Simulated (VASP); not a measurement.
# Pb3Se (Pm-3m) in VASP: a series of runs

Runs on Pb3Se. Level: PBE. Tasks: single point, relaxation of cell and atoms.

Program: VASP 6.6.1. These are calculated values, not measurements. Logs are shortened: lines on timing, memory, paths and dates and some standing lists are left out, and cuts for length are marked.

### Step 1. The cell of the first run

Symmetry: Pm-3m, No. 221, cubic system. Conventional cell: a = 4.916 Å, b = 4.916 Å, c = 4.916 Å, α = 90.00°, β = 90.00°, γ = 90.00°. Se (site symmetry m-3m) has 12 Pb at 3.48 Å within 4.6 Å. Pb (site symmetry 4/mmm) has 4 Se at 3.48 Å and 8 Pb at 3.48 Å within 4.6 Å.

### Step 2. Single point, PBE

Input file INCAR:

```
PREC = Accurate
ENCUT = 500
EDIFF = 1E-6
ISMEAR = 1
SIGMA = 0.02
LREAL = False
LASPH = True
NELM = 120
ALGO = Normal
ISIF = 2
LWAVE = False
LCHARG = False
GGA = PE
NBANDS = 32
GGA_COMPAT = False
```

Input file KPOINTS:

```
regular mesh
0
Gamma
  5 5 5
```

Input file POSCAR:

```
Pb3Se
1.0
    4.9155505826      0.0000000000      0.0000000000
    0.0000000000      4.9155505826      0.0000000000
    0.0000000000      0.0000000000      4.9155505826
Se Pb
1 3
Direct
    0.0000000000      0.0000000000      0.0000000000
    0.0000000000      0.5000000000      0.5000000000
    0.5000000000      0.0000000000      0.5000000000
    0.5000000000      0.5000000000      0.0000000000
```

Potentials or basis: VASP PAW PBE potentials, release 64 (Se, Pb_d).

On the command line:

```
> cat potpaw_PBE.64/Se/POTCAR potpaw_PBE.64/Pb_d/POTCAR > POTCAR
> mpirun -np 1 vasp_std > vasp.out
```

OUTCAR:

```text
PREC = Accurate
   ENCUT = 500
   EDIFF = 1E-6
   ISMEAR = 1
   LREAL = False
   LASPH = True
   NELM = 120
   ISIF = 2
   GGA = PE

 ion  position               nearest neighbor table
   1  0.000  0.000  0.000-
   2  0.000  0.500  0.500-   3 3.48   4 3.48   4 3.48   3 3.48   3 3.48   4 3.48   4 3.48   3 3.48

   3  0.500  0.000  0.500-   2 3.48   4 3.48   4 3.48   2 3.48   4 3.48   4 3.48   2 3.48   2 3.48

   4  0.500  0.500  0.000-   2 3.48   3 3.48   2 3.48   3 3.48   3 3.48   3 3.48   2 3.48   2 3.48

  LATTYP: Found a simple cubic cell.
 ALAT       =     4.9155505826

  Lattice vectors:

 A1 = (   4.9155505826,   0.0000000000,   0.0000000000)
 A2 = (   0.0000000000,   4.9155505826,   0.0000000000)
 A3 = (   0.0000000000,   0.0000000000,   4.9155505826)

Analysis of symmetry for initial positions (statically):
=====================================================================
 Subroutine PRICEL returns:
 Original cell was already a primitive cell.

 Routine SETGRP: Setting up the symmetry group for a
 simple cubic supercell.

 Subroutine GETGRP returns: Found 48 space group operations
 (whereof 48 operations were pure point group operations)
 out of a pool of 48 trial point group operations.

The static configuration has the point symmetry O_h .

Analysis of symmetry for dynamics (positions and initial velocities):
=====================================================================
 Subroutine PRICEL returns:
 Original cell was already a primitive cell.

 Routine SETGRP: Setting up the symmetry group for a
 simple cubic supercell.

 Subroutine GETGRP returns: Found 48 space group operations
 (whereof 48 operations were pure point group operations)
 out of a pool of 48 trial point group operations.

The dynamic configuration has the point symmetry O_h .

 Subroutine INISYM returns: Found 48 space group operations
 (whereof 48 operations are pure point group operations),
 and found     1 'primitive' translations

----------------------------------------------------------------------------------------

                                     Primitive cell

  volume of cell :     118.7727

  direct lattice vectors                    reciprocal lattice vectors
     4.915550583  0.000000000  0.000000000     0.203436011  0.000000000  0.000000000
     0.000000000  4.915550583  0.000000000     0.000000000  0.203436011  0.000000000
     0.000000000  0.000000000  4.915550583     0.000000000  0.000000000  0.203436011

  length of vectors
     4.915550583  4.915550583  4.915550583     0.203436011  0.203436011  0.203436011

  position of ions in fractional coordinates (direct lattice)
     0.000000000  0.000000000  0.000000000
     0.000000000  0.500000000  0.500000000
     0.500000000  0.000000000  0.500000000
     0.500000000  0.500000000  0.000000000

  ion indices of the primitive-cell ions
   primitive index   ion index
                 1           1
                 2           2
                 3           3
                 4           4

----------------------------------------------------------------------------------------

 KPOINTS: regular mesh

Automatic generation of k-mesh.
 Grid dimensions read from file:
 generate k-points for:    5    5    5

 Generating k-lattice:

  Cartesian coordinates                     Fractional coordinates (reciprocal lattice)
     0.040687202  0.000000000  0.000000000     0.200000000  0.000000000  0.000000000
     0.000000000  0.040687202  0.000000000     0.000000000  0.200000000  0.000000000
     0.000000000  0.000000000  0.040687202     0.000000000  0.000000000  0.200000000

  Length of vectors
     0.040687202  0.040687202  0.040687202

  Shift w.r.t. Gamma in fractional coordinates (k-lattice)
     0.000000000  0.000000000  0.000000000

 Subroutine IBZKPT returns following result:
 ===========================================

 Found     10 irreducible k-points:

 Following reciprocal coordinates:
            Coordinates               Weight
  0.000000  0.000000  0.000000      1.000000
  0.200000  0.000000  0.000000      6.000000
  0.400000  0.000000  0.000000      6.000000
  0.200000  0.200000  0.000000     12.000000
  0.400000  0.200000  0.000000     24.000000
  0.400000  0.400000  0.000000     12.000000
  0.200000  0.200000  0.200000      8.000000
  0.400000  0.200000  0.200000     24.000000
  0.400000  0.400000  0.200000     24.000000
  0.400000  0.400000  0.400000      8.000000
   k-points           NKPTS =     10   k-points in BZ     NKDIM =     10   number of bands    NBANDS=     32
   number of dos      NEDOS =    301   number of ions     NIONS =      4
   total plane-waves  NPLWV =  46656
   dimension x,y,z NGX =    36 NGY =   36 NGZ =   36
   dimension x,y,z NGXF=    72 NGYF=   72 NGZF=   72
   ions per type =               1   3
   NGX,Y,Z   is equivalent  to a cutoff of  12.18, 12.18, 12.18 a.u.
   NGXF,Y,Z  is equivalent  to a cutoff of  24.35, 24.35, 24.35 a.u.
 SYSTEM =  unknown system
   PREC   = accura    normal or accurate (medium, high low for compatibility)
   ISTART =      0    job   : 0-new  1-cont  2-samecut
   ICHARG =      2    charge: 1-file 2-atom 10-const
   ISPIN  =      1    spin polarized calculation?
   LNONCOLLINEAR =      F non collinear calculations
   LSORBIT =      F    spin-orbit coupling
   LASPH  =      T    aspherical Exc in radial PAW
   ENCUT  =  500.0 eV  36.75 Ry    6.06 a.u.   8.96  8.96  8.96*2*pi/ulx,y,z
   NELM   =    120;   NELMIN=  2; NELMDL= -5     # of ELM steps
   EDIFF  = 0.1E-05   stopping-criterion for ELM
   LREAL  =      F    real-space projection
   EDIFFG = 0.1E-04   stopping-criterion for IOM
   NSW    =      0    number of steps for IOM
   IBRION =     -1    ionic relax: 0-MD 1-quasi-New 2-CG
   NFREE  =      0    steps in history (QN), initial steepest desc. (CG)
   ISIF   =      2    stress and relaxation
   ISYM   =      2    0-nonsym 1-usesym 2-fastsym
   POTIM  = 0.5000    time-step for ionic-motion
   TEBEG  =    0.0;   TEEND  =   0.0 temperature during run
   PSTRESS=    0.0 pullay stress
   NELECT =      48.0000    total number of electrons
   NUPDOWN=      -1.0000    fix difference up-down
   EMIN   =  10.00;   EMAX   =-10.00  energy-range for DOS
   EFERMI =   0.00;   METHOD = LEGACY
   ISMEAR =     1;   SIGMA  =   0.02  broadening in eV -4-tet -1-fermi 0-gaus
   EFERMI_NEDOS =   21; number of points for ismear=-14 and -15
   IALGO  =     38    algorithm
   IMIX   =      4    mixing-type and parameters
     AMIX     =   0.40;   BMIX     =  1.00
     AMIX_MAG =   1.60;   BMIX_MAG =  1.00
  volume/ion in A,a.u.               =      29.69       200.38
  Fermi-wavevector in a.u.,A,eV,Ry     =   1.210365  2.287258 19.932314  1.464984
  Thomas-Fermi vector in A             =   2.345914
   LORBIT       =      0    0 simple, 1 ext, 2 COOP (PROOUT), +10 PAW based schemes
   GGA     = PE    functional components
   LHFCALC =     F    Hartree Fock is set to
   AEXX    =    0.0000 exact exchange contribution
   IVDW    =     0    specifies the selected vdW correction
   LEPSILON=     F    determine dielectric tensor
   LRPA    =     F    only Hartree local field effects (RPA)
 non-spin polarized calculation
 Methfessel and Paxton  Order N= 1 SIGMA  =   0.02
  energy-cutoff  :      500.00
  volume of cell :      118.77
 maximum number of plane-waves:      3037
 NGX is ok and might be reduce to    36

 number of electron      47.9999980 magnetization

 Free energy of the ion-electron system (eV)
  ---------------------------------------------------
  ext. energy  EPLUGINS =         0.00000000
  ---------------------------------------------------
  free energy    TOTEN  =       -14.35632824 eV

  energy without entropy =      -14.35655088  energy(sigma->0) =      -14.35640246

 E-fermi :   6.1967     XC(G=0):  -9.9241

 val. band max:        6.1798522332   @ k =   0.4000   0.2000   0.2000
 cond. band min:       6.3317856050   @ k =   0.0000   0.0000   0.0000
 fundamental gap:      0.1519333718
 Fermi energy:         6.1966898775

 k-point     1 :       0.0000    0.0000    0.0000
  band No.  band energies     occupation
      1     -11.0080      2.00000
      2     -11.0080      2.00000
      3     -11.0080      2.00000
      4     -10.9534      2.00000
      5     -10.9317      2.00000
      6     -10.9317      2.00000
[... 24 lines left out ...]
     31      11.6601      0.00000
     32      12.5416      0.00000

 k-point     2 :       0.2000    0.0000    0.0000
  band No.  band energies     occupation
      1     -11.0019      2.00000
      2     -10.9728      2.00000
      3     -10.9728      2.00000
      4     -10.9305      2.00000
      5     -10.9250      2.00000
      6     -10.9101      2.00000
[... 24 lines left out ...]
     31      11.7601      0.00000
     32      11.7824      0.00000

 k-point     3 :       0.4000    0.0000    0.0000
  band No.  band energies     occupation
      1     -10.9910      2.00000
      2     -10.9238      2.00000
      3     -10.8847      2.00000
      4     -10.8847      2.00000
      5     -10.8667      2.00000
      6     -10.8612      2.00000
[... 24 lines left out ...]
     31      10.5968      0.00000
     32      13.0455      0.00000

 k-point     4 :       0.2000    0.2000    0.0000
  band No.  band energies     occupation
      1     -10.9769      2.00000
      2     -10.9631      2.00000
      3     -10.9567      2.00000
      4     -10.9162      2.00000
      5     -10.9009      2.00000
      6     -10.8862      2.00000
[... 164 lines left out ...]
     31      11.0567      0.00000
     32      13.5088      0.00000

 k-point     9 :       0.4000    0.4000    0.2000
  band No.  band energies     occupation
      1     -10.9293      2.00000
      2     -10.9186      2.00000
      3     -10.9183      2.00000
      4     -10.8983      2.00000
      5     -10.8803      2.00000
      6     -10.8373      2.00000
[... 24 lines left out ...]
     31      12.0034      0.00000
     32      13.7360      0.00000

 k-point    10 :       0.4000    0.4000    0.4000
  band No.  band energies     occupation
      1     -10.9502      2.00000
      2     -10.9272      2.00000
      3     -10.9272      2.00000
      4     -10.9121      2.00000
      5     -10.9011      2.00000
      6     -10.8838      2.00000
[... 24 lines left out ...]
     31      11.9764      0.00000
     32      13.9232      0.00000

------------------------ aborting loop because EDIFF is reached ----------------------------------------

  FORCE on cell =-STRESS in cart. coord.  units (eV):
  Direction    XX          YY          ZZ          XY          YZ          ZX
  --------------------------------------------------------------------------------------
  -------------------------------------------------------------------------------------
  Total       -0.0426255     -0.0426255     -0.0426255      0.0000000      0.0000000     -0.0000000
  in kB       -0.5749948     -0.5749948     -0.5749948      0.0000000      0.0000000     -0.0000000
  external PRESSURE =      -0.5749948 kB  Pullay stress =       0.0000000 kB

 VOLUME and BASIS-vectors are now :
 -----------------------------------------------------------------------------
  energy-cutoff  :      500.00
  volume of cell :      118.77
      direct lattice vectors                 reciprocal lattice vectors
     4.915550583  0.000000000  0.000000000     0.203436011  0.000000000  0.000000000
     0.000000000  4.915550583  0.000000000     0.000000000  0.203436011  0.000000000
     0.000000000  0.000000000  4.915550583     0.000000000  0.000000000  0.203436011

 POSITION                                       TOTAL-FORCE (eV/Angst)
 -----------------------------------------------------------------------------------
      0.00000      0.00000      0.00000         0.000000      0.000000      0.000000
      0.00000      2.45778      2.45778         0.000000      0.000000      0.000000
      2.45778      0.00000      2.45778         0.000000      0.000000      0.000000
      2.45778      2.45778      0.00000         0.000000      0.000000      0.000000
 -----------------------------------------------------------------------------------
    total drift:                                0.000000      0.000000      0.000000

  FREE ENERGIE OF THE ION-ELECTRON SYSTEM (eV)
  ---------------------------------------------------
  free  energy   TOTEN  =       -14.3563282446 eV

  energy  without entropy=      -14.3565508842  energy(sigma->0) =      -14.35640246
```

Wall time 30 s (1 thread of Intel Xeon 8481C, shared host); peak memory 0.21 GiB.

Results:

```yaml
Free_energy: -14.3563 eV
Pressure: -0.1 GPa
Band_gap_on_the_k_mesh: zero (bands 24 and 25 overlap by 1.28 eV)
```

Caveat: spin-orbit coupling is left out, which moves the levels of the heavy elements.

### Step 3. Relaxation of cell and atoms, PBE

This run uses another cell than the first one, of 28.88 Å³/atom.

Input file INCAR:

```
SYSTEM = Pb3Se
  PREC = Accurate
  ENCUT = 500
  EDIFF = 1E-7
  ISMEAR = 1
  SIGMA = 0.02
  LREAL = .FALSE.
  LASPH = .TRUE.
  NELM = 120
  ALGO = Normal
  ISIF = 3
  LWAVE = .FALSE.
  LCHARG = .FALSE.
  GGA = PE
  IBRION = 2
  NSW = 50
  EDIFFG = -0.03
  GGA_COMPAT = .FALSE.
  NELMIN = 4
```

Input file KPOINTS:

```
regular mesh
0
G
  5 5 5
  0 0 0
```

Input file POSCAR:

```
Pb3Se
1.0
    4.8700000000      0.0000000000      0.0000000000
    0.0000000000      4.8700000000      0.0000000000
    0.0000000000      0.0000000000      4.8700000000
Se Pb
1 3
Direct
    0.0000000000      0.0000000000      0.0000000000
    0.0000000000      0.5000000000      0.5000000000
    0.5000000000      0.0000000000      0.5000000000
    0.5000000000      0.5000000000      0.0000000000
```

Potentials or basis: VASP PAW PBE potentials, release 64 (Se, Pb_d).

On the command line:

```
> cat potpaw_PBE.64/Se/POTCAR potpaw_PBE.64/Pb_d/POTCAR > POTCAR
> mpirun -np 1 vasp_std > vasp.out
```

It took 67 s on 1 thread of Intel Xeon (Emerald Rapids), shared host; peak memory 0.22 GiB.

Results (log left out):

* Free energy: -14.3552 eV
* Relaxed volume: 29.66 Å³/atom
* Relaxed cell: a = 4.914 Å, b = 4.914 Å, c = 4.914 Å, α = 90.00°, β = 90.00°, γ = 90.00°
* Space group after relaxing (to 0.1 Å): Pm-3m (No. 221)
* Energy gained by relaxing: 3.1 meV/atom
* Ionic steps: 3
* Pressure after relaxing: 0.0 GPa
* Band gap on the k mesh: zero (bands 24 and 25 overlap by 1.29 eV)

The path:
```csv
step,energy change (eV),largest force (eV/Å),pressure (GPa),volume (Å³)
1,0.0000,0.0000,1.27,115.50
2,-0.0116,0.0000,-0.28,119.38
3,-0.0122,0.0000,0.00,118.64
```

Final structure:
```
Se Pb
1.0
     4.91369    0.00000    0.00000
     0.00000    4.91369    0.00000
     0.00000    0.00000    4.91369
Se Pb
1 3
Cartesian
  0.0000 0.0000 0.0000
  0.0000 2.4568 2.4568
  2.4568 0.0000 2.4568
  2.4568 2.4568 0.0000
```

Levels at points of the mesh, in eV from the Fermi level:
```csv
k point,band 20,band 21,band 22,band 23,band 24,band 25,band 26,band 27,band 28
"(0.00, 0.00, 0.00)",-3.71,-3.71,-3.71,0.13,0.13,0.13,2.50,2.50,2.50
```

Caveat: spin-orbit coupling is left out, which moves the levels of the heavy elements.

The gap in the log of VASP goes by the Fermi energy; the results here count the filled bands.